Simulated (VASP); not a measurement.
# B24HN23 (a cell with a defect) in VASP: single point with PBE

Aim: the single point of B24HN23 (a cell with a defect) with PBE.

All numbers are computed with VASP 6.6.1; they aren't measurements. Logs are shortened: lines on timing, memory, paths and dates and some standing lists are left out, and cuts for length are marked.

## Step 1: The cell of the first run

The cell holds a defect, 48 atoms: a = 6.118 Å, b = 6.118 Å, c = 8.750 Å, α = 109.49°, β = 109.49°, γ = 92.61°.

## Step 2: Single point, PBE, collinear spin

INCAR reads:

```
SYSTEM = B24HN23
ALGO     = Normal         ! electronic algorithm
EDIFF    = 1E-6           ! SCF threshold, eV
ENCUT    = 520            ! plane-wave cutoff, eV
GGA      = PE             ! functional
GGA_COMPAT= .FALSE.      
ISIF     = 2              ! what is computed and relaxed
ISMEAR   = 0              ! smearing method
ISPIN    = 2              ! spin polarisation
KPAR     = 2            
LASPH    = .TRUE.         ! aspherical terms in the spheres
LCHARG   = .FALSE.        ! write CHGCAR
LORBIT   = 11             ! projections on sites
LREAL    = Auto         
LWAVE    = .FALSE.        ! write WAVECAR
MAGMOM   = 0.2 0 0 0 0 0 0 0 0 0 0 0 0 0.2 0.2 0 0 0 0 0 0 0 0 0.2 0.2 0 0 0 0 0 0 0 0 0 0 0 0 0 0 0 0 0 0 0 0 0 0 0 ! initial moments
NBANDS   = 128            ! bands
NCORE    = 2            
NELM     = 200            ! most SCF steps
PREC     = Accurate       ! precision mode
SIGMA    = 0.05           ! smearing width, eV
```

KPOINTS reads:

```
k-points
0
G
  2 2 2
  0 0 0
```

POSCAR reads:

```
B24HN23
1.0
   -3.8309090000      2.2117770000     -4.2268550000
    3.8309090000     -2.2117770000     -4.2268550000
   -3.8309090000     -6.6353300000      4.2268550000
B H N
24 1 23
Direct
    0.6445970112      0.3123738490      0.0002383574
    0.1716551529      0.8385676209      0.0002465695
    0.8335857462      0.0069188693      0.8353308409
    0.3384802636      0.4996572046      0.8331756644
    0.0033112007      0.6696381549      0.6655368282
    0.5014041464      0.1699680913      0.6695031519
    0.1686601941      0.3360664377      0.4999684736
    0.6689286443      0.8363337000      0.5004933987
    0.3379999524      0.0043279434      0.3349194250
    0.8321297066      0.5007098053      0.3309354116
    0.5055478080      0.6667291495      0.1672992393
   -0.0015283533      0.1718357034      0.1651068549
    0.5861319328      0.9127320529      0.0002410938
    0.0970311788      0.4317949784      0.0002307277
    0.7640470446      0.5978629943      0.8327577395
    0.2464001089      0.0842602141      0.8321879509
    0.9190549171      0.2547755189      0.6681925497
    0.4204256060      0.7518786751      0.6668949024
    0.0852019110      0.9194103881      0.4988816013
    0.5865664450      0.4207677120      0.5015817481
    0.2510754062      0.5868282318      0.3322764307
    0.7537567217      0.0852125978      0.3335714424
    0.4144304226      0.2523098545      0.1682663185
    0.9315631000      0.7652876053      0.1676745736
    0.7766182935      0.4458917691      0.0002605364
    0.3549267570      0.0220543956      0.0002304044
    0.0177627878      0.1974793249      0.8364047958
    0.5289269884      0.6852188644      0.8355133972
    0.1883967968      0.8545371918      0.6654176607
    0.6931629178      0.3601843561      0.6727817559
    0.3561837491      0.5232332454      0.4998071917
    0.8566119341      0.0236687533      0.5006639856
    0.5232050113      0.1893614134      0.3350484950
    0.0206378404      0.6876595477      0.3277136177
    0.6936397814      0.8499587318      0.1649680841
    0.1815968345      0.3613312400      0.1640627887
    0.7673348890      0.0964661403      0.0002253085
    0.2791114909      0.6095151814      0.0002296141
    0.9427883117      0.7786683148      0.8320362831
    0.4283910767      0.2650962290      0.8308458783
    0.1067705880      0.4406264148      0.6669602670
    0.6057767420      0.9403112593      0.6672838891
    0.2732401867      0.1069345942      0.5004209725
    0.7730618694      0.6067577410      0.5000393136
    0.4400432231      0.7739011488      0.3334982525
    0.9387087860      0.2732687347      0.3331777711
    0.5977592654      0.4344845639      0.1696149448
    0.1109968436      0.9468942963      0.1684205858
```

Potentials or basis: VASP PAW PBE potentials, release 64 (B, H, N).

Started as:

```bash
$ cat potpaw_PBE.64/B/POTCAR potpaw_PBE.64/H/POTCAR potpaw_PBE.64/N/POTCAR > POTCAR
$ mpirun -np 4 vasp_std > vasp.out
```

OUTCAR:

```text
SYSTEM = B24HN23
   EDIFF = 1E-6
   ENCUT = 520
   GGA = PE
   ISIF = 2
   ISMEAR = 0
   ISPIN = 2
   LASPH = .TRUE.
   LORBIT = 11
   LREAL = Auto
   NELM = 200
   PREC = Accurate

 ion  position               nearest neighbor table
   1  0.645  0.312  0.000-  25 1.12  37 1.55  47 1.55  40 1.55
   2  0.172  0.839  0.000-  26 1.55  48 1.57  39 1.57  38 1.57
   3  0.834  0.007  0.835-  37 1.56  42 1.57  39 1.57  27 1.58
   4  0.338  0.500  0.833-  40 1.56  38 1.56  41 1.58  28 1.58
   5  0.003  0.670  0.666-  39 1.56  44 1.56  29 1.56  41 1.57
   6  0.501  0.170  0.670-  40 1.56  42 1.57  43 1.57  30 1.60
   7  0.169  0.336  0.500-  41 1.57  43 1.57  46 1.57  31 1.58
   8  0.669  0.836  0.500-  45 1.57  44 1.57  42 1.57  32 1.58
   9  0.338  0.004  0.335-  48 1.56  43 1.56  33 1.56  45 1.57
  10  0.832  0.501  0.331-  47 1.56  46 1.57  44 1.57  34 1.60
  11  0.506  0.667  0.167-  47 1.56  38 1.56  45 1.58  35 1.58
  12  0.998  0.172  0.165-  37 1.56  46 1.57  48 1.57  36 1.58
  13  0.586  0.913  0.000-  37 1.54  35 1.55  28 1.55  26 1.59
  14  0.097  0.432  0.000-  38 1.52  36 1.56  27 1.56
  15  0.764  0.598  0.833-  39 1.52  28 1.56  30 1.56
  16  0.246  0.084  0.832-  40 1.54  29 1.57  26 1.58  27 1.59
  17  0.919  0.255  0.668-  27 1.56  30 1.56  32 1.58  41 1.58
  18  0.420  0.752  0.667-  31 1.57  29 1.58  42 1.58  28 1.60
  19  0.085  0.919  0.499-  32 1.57  29 1.57  43 1.58  34 1.60
  20  0.587  0.421  0.502-  31 1.57  33 1.57  44 1.58  30 1.60
  21  0.251  0.587  0.332-  36 1.56  34 1.56  31 1.58  45 1.58
  22  0.754  0.085  0.334-  32 1.57  33 1.58  46 1.58  35 1.60
  23  0.414  0.252  0.168-  47 1.54  33 1.57  26 1.58  36 1.59
  24  0.932  0.765  0.168-  48 1.52  35 1.56  34 1.56
  25  0.777  0.446  0.000-   1 1.12
  26  0.355  0.022  0.000-   2 1.55  16 1.58  23 1.58  13 1.59
  27  0.018  0.197  0.836-  17 1.56  14 1.56   3 1.58  16 1.59
  28  0.529  0.685  0.836-  13 1.55  15 1.56   4 1.58  18 1.60
  29  0.188  0.855  0.665-   5 1.56  16 1.57  19 1.57  18 1.58
  30  0.693  0.360  0.673-  17 1.56  15 1.56  20 1.60   6 1.60
  31  0.356  0.523  0.500-  18 1.57  20 1.57  21 1.58   7 1.58
[... 15 lines left out ...]
  47  0.598  0.434  0.170-  23 1.54   1 1.55  11 1.56  10 1.56
  48  0.111  0.947  0.168-  24 1.52   9 1.56  12 1.57   2 1.57

  LATTYP: Found a face centered orthorhombic cell.
 ALAT       =     8.4537100000
 B/A-ratio  =     1.0465353114
 C/A-ratio  =     1.8126523958

  Lattice vectors:

 A1 = (   0.0000000000,  -8.8471070000,   0.0000000000)
 A2 = (  -3.8309090000,  -6.6353300000,  -4.2268550000)
 A3 = (   3.8309090000,  -2.2117770000,  -4.2268550000)

Analysis of symmetry for initial positions (statically):
=====================================================================
 Subroutine PRICEL returns:
 Original cell was already a primitive cell.

 Routine SETGRP: Setting up the symmetry group for a
 face centered orthorhombic supercell.

 Subroutine GETGRP returns: Found  1 space group operations
 (whereof  1 operations were pure point group operations)
 out of a pool of  8 trial point group operations.

The static configuration has the point symmetry C_1 .

Analysis of symmetry for dynamics (positions and initial velocities):
=====================================================================
 Subroutine PRICEL returns:
 Original cell was already a primitive cell.

 Routine SETGRP: Setting up the symmetry group for a
 face centered orthorhombic supercell.

 Subroutine GETGRP returns: Found  1 space group operations
 (whereof  1 operations were pure point group operations)
 out of a pool of  8 trial point group operations.

The dynamic configuration has the point symmetry C_1 .

Analysis of structural, dynamic, and magnetic symmetry:
=====================================================================
 Subroutine PRICEL returns:
 Original cell was already a primitive cell.

 Routine SETGRP: Setting up the symmetry group for a
 face centered orthorhombic supercell.

 Subroutine GETGRP returns: Found  1 space group operations
 (whereof  1 operations were pure point group operations)
 out of a pool of  8 trial point group operations.

The overall configuration has the point symmetry C_1 .

 Subroutine INISYM returns: Found  1 space group operations
 (whereof  1 operations are pure point group operations),
[... 170 lines left out ...]
   NELM   =    200;   NELMIN=  2; NELMDL= -5     # of ELM steps
   EDIFF  = 0.1E-05   stopping-criterion for ELM
   LREAL  =      T    real-space projection
   EDIFFG = 0.1E-04   stopping-criterion for IOM
   NSW    =      0    number of steps for IOM
   IBRION =     -1    ionic relax: 0-MD 1-quasi-New 2-CG
   NFREE  =      0    steps in history (QN), initial steepest desc. (CG)
   ISIF   =      2    stress and relaxation
   ISYM   =      2    0-nonsym 1-usesym 2-fastsym
   POTIM  = 0.5000    time-step for ionic-motion
   TEBEG  =    0.0;   TEEND  =   0.0 temperature during run
   PSTRESS=    0.0 pullay stress
   NELECT =     188.0000    total number of electrons
   NUPDOWN=      -1.0000    fix difference up-down
   EMIN   =  10.00;   EMAX   =-10.00  energy-range for DOS
   EFERMI =   0.00;   METHOD = LEGACY
   ISMEAR =     0;   SIGMA  =   0.05  broadening in eV -4-tet -1-fermi 0-gaus
   EFERMI_NEDOS =   21; number of points for ismear=-14 and -15
   IALGO  =     38    algorithm
   IMIX   =      4    mixing-type and parameters
     AMIX     =   0.40;   BMIX     =  1.00
     AMIX_MAG =   1.60;   BMIX_MAG =  1.00
  volume/ion in A,a.u.               =       5.97        40.28
  Fermi-wavevector in a.u.,A,eV,Ry     =   1.422582  2.688290 27.534646  2.023739
  Thomas-Fermi vector in A             =   2.543270
   LORBIT       =     11    0 simple, 1 ext, 2 COOP (PROOUT), +10 PAW based schemes
   GGA     = PE    functional components
   LHFCALC =     F    Hartree Fock is set to
   AEXX    =    0.0000 exact exchange contribution
   IVDW    =     0    specifies the selected vdW correction
   LEPSILON=     F    determine dielectric tensor
   LRPA    =     F    only Hartree local field effects (RPA)
 spin polarized calculation
 Gauss-broadening in eV      SIGMA  =   0.05
  energy-cutoff  :      520.00
  volume of cell :      286.52
 maximum number of plane-waves:      7763
 NGX is ok and might be reduce to    48

 number of electron     188.0000001 magnetization       0.0004657

 number of electron     188.0000001 magnetization      -0.0001030

 Free energy of the ion-electron system (eV)
  ---------------------------------------------------
  ext. energy  EPLUGINS =         0.00000000
  ---------------------------------------------------
  free energy    TOTEN  =      -405.56221768 eV

  energy without entropy =     -405.56221768  energy(sigma->0) =     -405.56221768

 E-fermi :   9.5555     XC(G=0): -12.6801

 val. band max:        9.3302793748   @ k =   0.0000   0.5000   0.0000
 cond. band min:      11.4381884062   @ k =   0.0000   0.0000   0.0000
 fundamental gap:      2.1079090314
 Fermi energy:         9.5554749635

 spin component 1

 k-point     1 :       0.0000    0.0000    0.0000
  band No.  band energies     occupation
      1     -13.0208      1.00000
      2     -11.3744      1.00000
      3     -11.2396      1.00000
      4     -10.1521      1.00000
      5     -10.1123      1.00000
      6     -10.0555      1.00000
[... 861 lines left out ...]
    105      15.6488      0.00000
    106      15.7081      0.00000
 Fermi energy:         9.5554749635

 spin component 2

 k-point     1 :       0.0000    0.0000    0.0000
  band No.  band energies     occupation
      1     -13.0208      1.00000
      2     -11.3744      1.00000
      3     -11.2396      1.00000
      4     -10.1521      1.00000
      5     -10.1123      1.00000
      6     -10.0555      1.00000
[... 861 lines left out ...]
    105      15.6488      0.00000
    106      15.7081      0.00000
 [bands above 106 left out]

------------------------ aborting loop because EDIFF is reached ----------------------------------------

  FORCE on cell =-STRESS in cart. coord.  units (eV):
  Direction    XX          YY          ZZ          XY          YZ          ZX
  --------------------------------------------------------------------------------------
  -------------------------------------------------------------------------------------
  Total       -5.5246070     -5.4959936     22.0209713      0.0287859     -0.0059582      0.0064067
  in kB      -30.8931015    -30.7330978    123.1392750      0.1609684     -0.0333179      0.0358256
  external PRESSURE =      20.5043585 kB  Pullay stress =       0.0000000 kB

 VOLUME and BASIS-vectors are now :
 -----------------------------------------------------------------------------
  energy-cutoff  :      520.00
  volume of cell :      286.52
      direct lattice vectors                 reciprocal lattice vectors
    -3.830909000  2.211777000 -4.226855000    -0.130517326  0.000000000 -0.118291259
     3.830909000 -2.211777000 -4.226855000     0.065258656 -0.113031299 -0.118291259
    -3.830909000 -6.635330000  4.226855000    -0.065258671 -0.113031299  0.000000000

 POSITION                                       TOTAL-FORCE (eV/Angst)
 -----------------------------------------------------------------------------------
     -1.27363      0.73322     -4.04397        -0.001249      0.001911      0.019738
      2.55394     -1.47670     -4.26902         0.009332      0.000560      0.007699
     -6.36696     -3.71429     -0.02187        -0.005040     -0.007263     -0.001104
     -2.57437     -5.88488     -0.02097        -0.000527      0.001780     -0.006155
      0.00303     -5.88982     -0.03133        -0.002306      0.000778      0.002978
     -3.83451     -3.70931     -0.00790         0.001483     -0.000272     -0.004914
[... 40 lines left out ...]
     -1.27527     -0.76432     -3.64621        -0.002600     -0.008975     -0.008394
      2.55704     -2.96634     -3.75966        -0.002782      0.005524     -0.006883
 -----------------------------------------------------------------------------------
    total drift:                               -0.001239      0.007992      0.006910

  FREE ENERGIE OF THE ION-ELECTRON SYSTEM (eV)
  ---------------------------------------------------
  free  energy   TOTEN  =      -405.5622176794 eV

  energy  without entropy=     -405.5622176794  energy(sigma->0) =     -405.56221768

 total charge

# of ion       s       p       d       tot
------------------------------------------
    1        0.716   1.519   0.000   2.234
    2        0.685   1.328   0.000   2.013
    3        0.674   1.345   0.000   2.019
    4        0.674   1.346   0.000   2.020
    5        0.677   1.361   0.000   2.039
    6        0.670   1.331   0.000   2.001
[... 40 lines left out ...]
   47        1.216   2.779   0.000   3.995
   48        1.218   2.766   0.000   3.984
--------------------------------------------------
tot         44.861  95.435   0.000 140.297

 magnetization (x)

# of ion       s       p       d       tot
------------------------------------------
    1       -0.000   0.000   0.000  -0.000
    2       -0.000  -0.000   0.000  -0.000
    3       -0.000  -0.000   0.000  -0.000
    4       -0.000  -0.000   0.000  -0.000
    5        0.000   0.000   0.000   0.000
    6        0.000  -0.000   0.000  -0.000
[... 40 lines left out ...]
   47        0.000   0.000   0.000   0.000
   48       -0.000   0.000   0.000   0.000
--------------------------------------------------
tot          0.000   0.000   0.000   0.000
```

It took 14 min on 4 MPI ranks of Oxide Virtual Turin-like, shared host; peak memory 0.43 GiB.

What came out:

```yaml
Free_energy: -405.5622 eV
Pressure: 2.1 GPa
Largest_force: 0.029 eV/Å
Band_gap_on_the_k_mesh: 2.11 eV
Net_moment: 0.00 μB per cell
Valence_electrons_inside_the_program's_atomic_spheres: B 2.23, 2.01, 2.02, 2.04, 2.00, 2.05, 1.92, 1.99 (each value once); H 0.75; N 3.97, 3.95, 3.96, 3.94, 3.99, 3.98, 4.00 (each value once)
```

Forces on the atoms (eV/Å):
```
B   -0.001  0.002  0.020
B    0.009  0.001  0.008
B   -0.005 -0.007 -0.001
B   -0.001  0.002 -0.006
B   -0.002  0.001  0.003
B    0.001  0.000 -0.005
B    0.001  0.002 -0.001
B    0.000  0.001  0.000
B    0.000 -0.001  0.001
B   -0.004 -0.006 -0.001
B    0.000  0.002 -0.006
B   -0.002  0.006  0.001
B   -0.001  0.001  0.011
B    0.014 -0.011  0.012
B   -0.007 -0.013  0.007
B    0.001 -0.004  0.014
B    0.002  0.003  0.000
B   -0.004 -0.004  0.002
B    0.002  0.005 -0.002
B   -0.001 -0.004  0.001
B   -0.007 -0.002 -0.001
B    0.003  0.006  0.001
B    0.002 -0.002  0.014
B    0.013  0.006  0.009
H   -0.001  0.001 -0.029
N   -0.004  0.001  0.001
N   -0.014  0.012 -0.001
N    0.021  0.001 -0.004
N    0.000  0.002 -0.005
N    0.010  0.013  0.003
N    0.003  0.002  0.001
N   -0.001 -0.003  0.002
N   -0.004 -0.001 -0.004
N   -0.001 -0.009  0.004
N    0.005 -0.013 -0.005
N   -0.017  0.007  0.003
N    0.000 -0.001 -0.009
N   -0.001  0.000 -0.010
N   -0.005 -0.003 -0.012
N    0.007  0.005 -0.006
N   -0.004 -0.001  0.001
N    0.003  0.004  0.004
N   -0.001 -0.001 -0.002
N    0.000  0.002  0.000
N   -0.001  0.002  0.002
N   -0.003 -0.002  0.002
N   -0.003 -0.009 -0.008
N   -0.003  0.006 -0.007
```

Levels at points of the mesh, in eV from the valence-band top:
Spin up:
| k point | band 91 | band 92 | band 93 | band 94 | band 95 | band 96 | band 97 | band 98 |
| --- | --- | --- | --- | --- | --- | --- | --- | --- |
| (0.00, 0.00, 0.00) | -2.81 | -2.55 | -2.53 | -0.02 | 2.11 | 2.26 | 3.44 | 3.48 |
| (0.50, 0.00, 0.00) | -3.71 | -3.42 | -3.13 | -0.24 | 2.27 | 2.35 | 4.93 | 4.96 |
| (0.00, 0.50, 0.50) | -3.68 | -3.44 | -3.13 | 0.00 | 2.30 | 2.34 | 4.88 | 4.90 |
| (0.00, 0.50, 0.00) | -3.68 | -3.44 | -3.13 | 0.00 | 2.30 | 2.34 | 4.88 | 4.90 |
| (0.50, 0.00, 0.50) | -3.71 | -3.42 | -3.13 | -0.24 | 2.27 | 2.35 | 4.93 | 4.96 |
| (0.50, 0.50, 0.00) | -3.77 | -3.58 | -3.26 | -0.19 | 2.33 | 2.42 | 5.10 | 5.21 |
| (0.00, 0.00, 0.50) | -3.00 | -2.93 | -2.73 | -0.01 | 2.13 | 2.40 | 4.09 | 4.28 |
| (0.50, 0.50, 0.50) | -3.61 | -3.31 | -3.31 | -0.17 | 2.38 | 2.50 | 4.52 | 4.63 |
Spin down:
```tsv
k point	band 91	band 92	band 93	band 94	band 95	band 96	band 97	band 98
(0.00, 0.00, 0.00)	-2.81	-2.55	-2.53	-0.02	2.11	2.26	3.44	3.48
(0.50, 0.00, 0.00)	-3.71	-3.42	-3.13	-0.24	2.27	2.35	4.93	4.96
(0.00, 0.50, 0.50)	-3.68	-3.44	-3.13	0.00	2.30	2.34	4.88	4.90
(0.00, 0.50, 0.00)	-3.68	-3.44	-3.13	0.00	2.30	2.34	4.88	4.90
(0.50, 0.00, 0.50)	-3.71	-3.42	-3.13	-0.24	2.27	2.35	4.93	4.96
(0.50, 0.50, 0.00)	-3.77	-3.58	-3.26	-0.19	2.33	2.42	5.10	5.21
(0.00, 0.00, 0.50)	-3.00	-2.93	-2.73	-0.01	2.13	2.40	4.09	4.28
(0.50, 0.50, 0.50)	-3.61	-3.31	-3.31	-0.17	2.38	2.50	4.52	4.63
```

Caveat: the k points lie up to 0.55 Å⁻¹ apart.
